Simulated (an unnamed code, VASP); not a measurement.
**AlN: VASP beside the unnamed code**

Contents of POSCAR:

```
AlN
1.0
    3.1135143291      0.0000000000      0.0000000000
    0.0000000000      4.4031741909      0.0000000000
    0.0000000000      0.0000000000      3.1135143291
Al N
2 2
Direct
    0.0000000000      0.0000000000      0.0000000000
    0.5000000000      0.5000000000      0.5000000000
    0.0000000000      0.2500000000      0.5000000000
    0.5000000000      0.7500000000      0.0000000000
```

INCAR.step1

```
  PREC = Accurate
  ENCUT = 520
  EDIFF = 1E-5
  ISMEAR = 0
  SIGMA = 0.01
  LREAL = False
  LASPH = True
  NELM = 120
  ALGO = Normal
  ISIF = 2
  LWAVE = True
  LCHARG = False
  NBANDS = 16
  GGA = PE
  GGA_COMPAT = False
```

File INCAR.step2:

```
  PREC = Accurate
  ENCUT = 520
  EDIFF = 1E-6
  ISMEAR = 0
  SIGMA = 0.01
  LREAL = False
  LASPH = True
  NELM = 120
  ALGO = Normal
  ISIF = 2
  LWAVE = False
  LCHARG = False
  GGA = PE
  LHFCALC = True
  AEXX = 0.25
  PRECFOCK = Normal
  NBANDS = 16
  ISTART = 1
  GGA_COMPAT = False
```

The input KPOINTS:

```
regular mesh
0
Gamma
  6 4 6
```

Input for the unnamed code:

```yaml
crystal:
  lattice:
    - [3.1135143291, 0.0, 0.0]
    - [0.0, 4.4031741909, 0.0]
    - [0.0, 0.0, 3.1135143291]
  atoms:
    - { symbol: Al, position: [0.0, 0.0, 0.0] }
    - { symbol: Al, position: [0.5, 0.5, 0.5] }
    - { symbol: "N", position: [0.0, 0.25, 0.5] }
    - { symbol: "N", position: [0.5, 0.75, 0.0] }
basis:
  ecutwfc: 420
kpoints:
  mp_grid: { grid: [6, 4, 6] }
  band_path:
    path:
      - [0.0, 0.0, 0.0]
      - [0.0, 1.0, 0.25]
      - [0.375, 0.75, 0.375]
      - [0.0, 0.5, 0.5]
      - [0.25, 1.0, 0.25]
    npoints: 1
hamiltonian:
  xc: pbe0
  pseudopotentials: { kind: paw }
scf:
  occupations: { method: fixed }
  n_extra_bands: 5
output:
  forces: true
  stress: true
  eigenvalues: true
```

Alike in both runs: task single point; functional PBE0; k mesh 6 × 4 × 6; no spin polarisation.

|  | VASP | unnamed code |
| --- | --- | --- |
| version | VASP 6.6.1 | unnamed code |
| potentials or method | VASP PAW PBE potentials, release 64 (Al, N) | scalar-relativistic, plane waves, PAW |
| plane-wave cutoff (eV) | 520 | 420 |
| occupations | gaussian, width 0.01 eV | fixed |
| valence electrons in the cell | 16 | 16 |

The unnamed code gave:

```
gap on the k mesh at the Fermi level (eV) : 5.26
least direct gap on the mesh (eV)         : 5.26
pressure (GPa)                            : -5.3
```

**Question.** Which values does VASP return?

**Answer.** gap on the k mesh at the Fermi level (eV): 5.27; least direct gap on the mesh (eV): 5.27; pressure (GPa): -5.4.

The unnamed code's warnings: stress exchange threshold loose, stress scf threshold loose.

Cost of the runs:

|  | VASP | unnamed code |
| --- | --- | --- |
| wall time | not given | 27 s |
| run on | 1 core | 4 threads |
| processor | Intel Xeon 8259CL | Intel Xeon Platinum 8259CL (Skylake/Cascade Lake) |
| launch command | `mpirun -np 1 vasp_std > vasp.out` | `dft run input.yaml --threads 4 --pin off --max-ram 10240MiB --backend cpu --events-out ev --progress --plain --runs-dir out` |

Each run was timed once on a shared host, so it is rough. A run may also have computed things that aren't shown. The unnamed code was a development build. These times show the scale of the cost.
